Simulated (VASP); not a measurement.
# Mg2Si3N (P6/mmm) in VASP: a series of runs

The runs below take Mg2Si3N through relaxation of cell and atoms, single point, with PBE.

Everything below comes from runs of VASP 6.6.1. Logs are shortened: lines on timing, memory, paths and dates and some standing lists are left out, and cuts for length are marked.

## Step 1: The cell of the first run

The structure is hexagonal, space group P6/mmm (No. 191). The conventional cell has a = 5.816 Å, b = 5.816 Å, c = 3.025 Å, α = 90.00°, β = 90.00°, γ = 120.00°. Within 3.1 Å of Mg (site symmetry -6m2) lie 6 Si at 2.26 Å and 2 Mg at 3.03 Å. Si (site symmetry mmm) has 4 Mg at 2.26 Å and 6 Si at 2.91 to 3.03 Å within 3.1 Å. N (site symmetry 6/mmm) has 2 N at 3.03 Å and 12 Si at 3.28 Å and 6 Mg at 3.36 Å within 4.0 Å.

The cell was generated, and may not be a known phase.

## Step 2: Relaxation of cell and atoms, PBE

INCAR

```
SYSTEM = Mg2Si3N
  ALGO = Normal
  EDIFF = 1E-7
  EDIFFG = -0.08
  ENCUT = 600
  GGA = PE
  GGA_COMPAT = .FALSE.
  IBRION = 2
  ISIF = 3
  ISMEAR = 0
  LASPH = .TRUE.
  LCHARG = .FALSE.
  LREAL = .FALSE.
  LWAVE = .FALSE.
  NELM = 120
  NELMIN = 4
  NSW = 36
  PREC = Accurate
  SIGMA = 0.2
```

KPOINTS

```
k-points
0
G
  3 3 5
  0 0 0
```

POSCAR

```
Mg2Si3N
1.0
    5.8157572800      0.0000000000      0.0000000000
   -2.9078786400      5.0365935400      0.0000000000
    0.0000000000      0.0000000000      3.0250384200
Mg Si N
2 3 1
Direct
    0.3333333300      0.6666666700      0.5000000000
    0.6666666700      0.3333333300      0.5000000000
    0.5000000000      0.5000000000      0.0000000000
    0.5000000000      0.0000000000      0.0000000000
    0.0000000000      0.5000000000      0.0000000000
    0.0000000000      0.0000000000      0.5000000000
```

Potentials or basis: VASP PAW PBE potentials, release 64 (Mg, Si, N).

Command:

```
> cat potpaw_PBE.64/Mg/POTCAR potpaw_PBE.64/Si/POTCAR potpaw_PBE.64/N/POTCAR > POTCAR
> mpirun -np 1 vasp_std > vasp.out
```

OUTCAR:

```text
SYSTEM = Mg2Si3N
   EDIFF = 1E-7
   EDIFFG = -0.08
   ENCUT = 600
   GGA = PE
   IBRION = 2
   ISIF = 3
   ISMEAR = 0
   LASPH = .TRUE.
   LREAL = .FALSE.
   NELM = 120
   NELMIN = 4
   NSW = 36
   PREC = Accurate

 ion  position               nearest neighbor table
   1  0.333  0.667  0.500-   4 2.26   4 2.26   5 2.26   5 2.26   3 2.26   3 2.26   2 3.36   2 3.36
                             2 3.36
   2  0.667  0.333  0.500-   4 2.26   4 2.26   5 2.26   5 2.26   3 2.26   3 2.26   1 3.36   1 3.36
                             1 3.36
   3  0.500  0.500  0.000-   1 2.26   2 2.26   1 2.26   2 2.26   4 2.91   4 2.91   5 2.91   5 2.91

   4  0.500  0.000  0.000-   1 2.26   2 2.26   1 2.26   2 2.26   3 2.91   5 2.91   3 2.91   5 2.91

   5  0.000  0.500  0.000-   1 2.26   2 2.26   1 2.26   2 2.26   4 2.91   4 2.91   3 2.91   3 2.91

   6  0.000  0.000  0.500-

  LATTYP: Found a hexagonal cell.
 ALAT       =     5.8157572800
 C/A-ratio  =     0.5201452321

  Lattice vectors:

 A1 = (   5.8157572800,   0.0000000000,   0.0000000000)
 A2 = (  -2.9078786400,   5.0365935400,   0.0000000000)
 A3 = (   0.0000000000,   0.0000000000,   3.0250384200)

Analysis of symmetry for initial positions (statically):
=====================================================================
 Subroutine PRICEL returns:
 Original cell was already a primitive cell.

 Routine SETGRP: Setting up the symmetry group for a
 hexagonal supercell.

 Subroutine GETGRP returns: Found 24 space group operations
 (whereof 24 operations were pure point group operations)
 out of a pool of 24 trial point group operations.

The static configuration has the point symmetry D_6h.

Analysis of symmetry for dynamics (positions and initial velocities):
=====================================================================
 Subroutine PRICEL returns:
 Original cell was already a primitive cell.

 Routine SETGRP: Setting up the symmetry group for a
 hexagonal supercell.

 Subroutine GETGRP returns: Found 24 space group operations
 (whereof 24 operations were pure point group operations)
 out of a pool of 24 trial point group operations.

The dynamic configuration has the point symmetry D_6h.

 Subroutine INISYM returns: Found 24 space group operations
 (whereof 24 operations are pure point group operations),
 and found     1 'primitive' translations

----------------------------------------------------------------------------------------

                                     Primitive cell

  volume of cell :      88.6082

  direct lattice vectors                    reciprocal lattice vectors
     5.815757280  0.000000000  0.000000000     0.171946653  0.099273447  0.000000000
    -2.907878640  5.036593540  0.000000000     0.000000000  0.198546893  0.000000000
     0.000000000  0.000000000  3.025038420     0.000000000  0.000000000  0.330574314

  length of vectors
     5.815757280  5.815757274  3.025038420     0.198546893  0.198546893  0.330574314

  position of ions in fractional coordinates (direct lattice)
     0.333333330  0.666666670  0.500000000
     0.666666670  0.333333330  0.500000000
     0.500000000  0.500000000  0.000000000
     0.500000000  0.000000000  0.000000000
     1.000000000  0.500000000  0.000000000
     0.000000000  0.000000000  0.500000000

  ion indices of the primitive-cell ions
   primitive index   ion index
                 1           1
                 2           2
                 3           3
                 4           4
                 5           5
                 6           6

----------------------------------------------------------------------------------------

 KPOINTS: k-points

Automatic generation of k-mesh.
 Grid dimensions read from file:
 generate k-points for:    3    3    5

 Generating k-lattice:

  Cartesian coordinates                     Fractional coordinates (reciprocal lattice)
     0.057315551  0.033091149  0.000000000     0.333333333 -0.000000000  0.000000000
     0.000000000  0.066182298  0.000000000     0.000000000  0.333333333  0.000000000
     0.000000000  0.000000000  0.066114863     0.000000000  0.000000000  0.200000000

  Length of vectors
     0.066182298  0.066182298  0.066114863

  Shift w.r.t. Gamma in fractional coordinates (k-lattice)
     0.000000000  0.000000000  0.000000000

 Subroutine IBZKPT returns following result:
 ===========================================

 Found      9 irreducible k-points:

 Following reciprocal coordinates:
            Coordinates               Weight
  0.000000  0.000000  0.000000      1.000000
  0.333333  0.000000  0.000000      6.000000
  0.333333  0.333333  0.000000      2.000000
  0.000000  0.000000  0.200000      2.000000
  0.333333  0.000000  0.200000     12.000000
  0.333333  0.333333  0.200000      4.000000
  0.000000  0.000000  0.400000      2.000000
  0.333333  0.000000  0.400000     12.000000
  0.333333  0.333333  0.400000      4.000000
   k-points           NKPTS =      9   k-points in BZ     NKDIM =      9   number of bands    NBANDS=     14
   number of dos      NEDOS =    301   number of ions     NIONS =      6
   total plane-waves  NPLWV =  55296
   dimension x,y,z NGX =    48 NGY =   48 NGZ =   24
   dimension x,y,z NGXF=    96 NGYF=   96 NGZF=   48
   ions per type =               2   3   1
   NGX,Y,Z   is equivalent  to a cutoff of  13.72, 13.72, 13.19 a.u.
   NGXF,Y,Z  is equivalent  to a cutoff of  27.44, 27.44, 26.38 a.u.
 SYSTEM =  Mg2Si3N
   PREC   = accura    normal or accurate (medium, high low for compatibility)
   ISTART =      0    job   : 0-new  1-cont  2-samecut
   ICHARG =      2    charge: 1-file 2-atom 10-const
   ISPIN  =      1    spin polarized calculation?
   LNONCOLLINEAR =      F non collinear calculations
   LSORBIT =      F    spin-orbit coupling
   LASPH  =      T    aspherical Exc in radial PAW
   ENCUT  =  600.0 eV  44.10 Ry    6.64 a.u.  11.62 11.62  6.04*2*pi/ulx,y,z
   NELM   =    120;   NELMIN=  4; NELMDL= -5     # of ELM steps
   EDIFF  = 0.1E-06   stopping-criterion for ELM
   LREAL  =      F    real-space projection
   EDIFFG = -.8E-01   stopping-criterion for IOM
   NSW    =     36    number of steps for IOM
   IBRION =      2    ionic relax: 0-MD 1-quasi-New 2-CG
   NFREE  =      1    steps in history (QN), initial steepest desc. (CG)
   ISIF   =      3    stress and relaxation
   ISYM   =      2    0-nonsym 1-usesym 2-fastsym
   POTIM  = 0.5000    time-step for ionic-motion
   TEBEG  =    0.0;   TEEND  =   0.0 temperature during run
   PSTRESS=    0.0 pullay stress
   NELECT =      21.0000    total number of electrons
   NUPDOWN=      -1.0000    fix difference up-down
   EMIN   =  10.00;   EMAX   =-10.00  energy-range for DOS
   EFERMI =   0.00;   METHOD = LEGACY
   ISMEAR =     0;   SIGMA  =   0.20  broadening in eV -4-tet -1-fermi 0-gaus
   EFERMI_NEDOS =   21; number of points for ismear=-14 and -15
   IALGO  =     38    algorithm
   IMIX   =      4    mixing-type and parameters
     AMIX     =   0.40;   BMIX     =  1.00
     AMIX_MAG =   1.60;   BMIX_MAG =  1.00
  volume/ion in A,a.u.               =      14.77        99.66
  Fermi-wavevector in a.u.,A,eV,Ry     =   1.013110  1.914500 13.964907  1.026392
  Thomas-Fermi vector in A             =   2.146259
   LORBIT       =      0    0 simple, 1 ext, 2 COOP (PROOUT), +10 PAW based schemes
   GGA     = PE    functional components
   LHFCALC =     F    Hartree Fock is set to
   AEXX    =    0.0000 exact exchange contribution
   IVDW    =     0    specifies the selected vdW correction
   LEPSILON=     F    determine dielectric tensor
   LRPA    =     F    only Hartree local field effects (RPA)
 conjugate gradient relaxation of ions
 non-spin polarized calculation
 Gauss-broadening in eV      SIGMA  =   0.20
  energy-cutoff  :      600.00
  volume of cell :       88.61
 maximum number of plane-waves:      2982
 NGX is ok and might be reduce to    48
   NGX = 23   NGY = 23   NGZ = 13

--------------------------------------- Ionic step        1  -------------------------------------------

 number of electron      21.0000001 magnetization

 Free energy of the ion-electron system (eV)
  ---------------------------------------------------
  ext. energy  EPLUGINS =         0.00000000
  ---------------------------------------------------
  free energy    TOTEN  =       -13.49339255 eV

  energy without entropy =      -13.36135222  energy(sigma->0) =      -13.42737239

------------------------ aborting loop because EDIFF is reached ----------------------------------------

  FORCE on cell =-STRESS in cart. coord.  units (eV):
  Direction    XX          YY          ZZ          XY          YZ          ZX
  --------------------------------------------------------------------------------------
  -------------------------------------------------------------------------------------
  Total       15.4267721     15.4267720     31.3879440      0.0000000     -0.0000000      0.0000000
  in kB      278.9404989    278.9404982    567.5437942      0.0000000     -0.0000000      0.0000000
  external PRESSURE =     375.1415971 kB  Pullay stress =       0.0000000 kB
[... 410 lines left out ...]
 k-point     9 :       0.3333    0.3333    0.4000
  band No.  band energies     occupation
      1      -6.0085      2.00000
      2      -4.5879      2.00000
      3      -4.5879      2.00000
      4      -0.7792      2.00000
      5       0.9784      2.00000
      6       0.9784      2.00000
      7       4.8897      2.00000
      8       4.8897      2.00000
      9       5.6136      2.00000
     10       5.7167      2.00000
     11       5.7167      2.00000
     12       6.6795      0.10207
     13       9.0000      0.00000
     14       9.9726      0.00000

[... ionic steps 4 to 11 ...]

--------------------------------------- Ionic step       12  -------------------------------------------

 number of electron      20.9999994 magnetization

------------------------ aborting loop because EDIFF is reached ----------------------------------------

  FORCE on cell =-STRESS in cart. coord.  units (eV):
  Direction    XX          YY          ZZ          XY          YZ          ZX
  --------------------------------------------------------------------------------------
  -------------------------------------------------------------------------------------
  Total        0.1698580      0.1698580     -0.5436713      0.0000000     -0.0000000      0.0000000
  in kB        2.7436953      2.7436952     -8.7818532      0.0000000     -0.0000000      0.0000000
  external PRESSURE =      -1.0981542 kB  Pullay stress =       0.0000000 kB
[... 65 lines left out ...]
  energy  without entropy=      -21.6516905418  energy(sigma->0) =      -21.69744806

--------------------------------------- Ionic step       14  -------------------------------------------

 number of electron      20.9999990 magnetization

 Free energy of the ion-electron system (eV)
  ---------------------------------------------------
  ext. energy  EPLUGINS =         0.00000000
  ---------------------------------------------------
  free energy    TOTEN  =       -21.74636569 eV

  energy without entropy =      -21.64899791  energy(sigma->0) =      -21.69768180

 E-fermi :   5.4676     XC(G=0):  -9.8186

 val. band max:        5.2923355343   @ k =   0.3333   0.0000   0.2000
 cond. band min:       5.5498101694   @ k =   0.3333   0.0000   0.2000
 fundamental gap:      0.2574746351
 Fermi energy:         5.4675581670

 k-point     1 :       0.0000    0.0000    0.0000
  band No.  band energies     occupation
      1      -7.6304      2.00000
      2      -6.1479      2.00000
      3      -1.0576      2.00000
      4       0.2630      2.00000
      5       1.3947      2.00000
      6       1.3947      2.00000
      7       2.3355      2.00000
      8       2.3355      2.00000
      9       3.6890      2.00000
     10       4.5605      2.00000
     11       4.5605      2.00000
     12       5.8089      0.01581
[... 169 lines left out ...]
  FREE ENERGIE OF THE ION-ELECTRON SYSTEM (eV)
  ---------------------------------------------------
  free  energy   TOTEN  =       -21.7463656912 eV

  energy  without entropy=      -21.6489979082  energy(sigma->0) =      -21.69768180

 reached required accuracy - stopping structural energy minimisation
```

Wall time 4.9 min (1 thread of Intel Xeon 8481C, shared host); peak memory 0.24 GiB.

What came out:

- Free energy: -21.7464 eV
- Relaxed volume: 16.50 Å³/atom
- Relaxed cell: a = 4.700 Å, b = 4.700 Å, c = 5.175 Å, α = 90.00°, β = 90.00°, γ = 120.00°
- Space group after relaxing (to 0.1 Å): P6/mmm (No. 191)
- Energy gained by relaxing: 1375.5 meV/atom
- Ionic steps: 14
- Pressure after relaxing: 0.1 GPa
- Band gap on the k mesh: zero (an odd number of electrons rules out a gap without spin polarisation)

Step by step:
| step | energy change (eV) | largest force (eV/Å) | pressure (GPa) | volume (Å³) |
| --- | --- | --- | --- | --- |
| 1 | 0.0000 | 0.0000 | 37.51 | 88.61 |
| 2 | -4.3747 | 0.0000 | -3.38 | 140.21 |
| 3 | -4.4037 | 0.0000 | -1.70 | 134.21 |
| 4 | -4.4031 | 0.0000 | -2.18 | 135.82 |
| 5 | -5.1713 | 0.0000 | -3.75 | 133.51 |
| 6 | -6.6466 | 0.0000 | -6.89 | 126.74 |
| 7 | -8.1293 | 0.0000 | -4.93 | 106.47 |
| 8 | -8.1908 | 0.0000 | -2.65 | 102.71 |
| 9 | -8.1689 | 0.0000 | -4.21 | 105.08 |
| 10 | -7.9840 | 0.0000 | 9.67 | 89.83 |
| 11 | -8.2498 | 0.0000 | -0.23 | 99.34 |
| 12 | -8.2498 | 0.0000 | -0.11 | 99.19 |
| 13 | -8.2498 | 0.0000 | -0.02 | 99.07 |
| 14 | -8.2530 | 0.0000 | 0.05 | 98.98 |

Final structure:
```
Mg Si N
1.0
     4.69978    0.00000    0.00000
    -2.34989    4.07012    0.00000
     0.00000    0.00000    5.17461
Mg Si N
2 3 1
Cartesian
  0.0000 2.7134 2.5873
  2.3499 1.3567 2.5873
  1.1749 2.0351 0.0000
  2.3499 0.0000 0.0000
  -1.1749 2.0351 0.0000
  0.0000 0.0000 2.5873
```

Levels at points of the mesh, in eV from the Fermi level:
```tsv
k point	band 8	band 9	band 10	band 11	band 12	band 13	band 14
(0.00, 0.00, 0.00)	-3.13	-1.78	-0.91	-0.91	0.34	1.80	1.80
```

Caveat: the k points lie up to 0.51 Å⁻¹ apart in the final cell, too coarse for converged energies and pressures of a metal; a cell axis changed by over 15 % at a fixed basis, so the end point is rough; an odd number of electrons without spin polarisation forces a metal; a magnetic or distorted state may lie lower.

(Part 1 of 3 ends here.)

The gap in the log of VASP goes by the Fermi energy; the results here count the filled bands.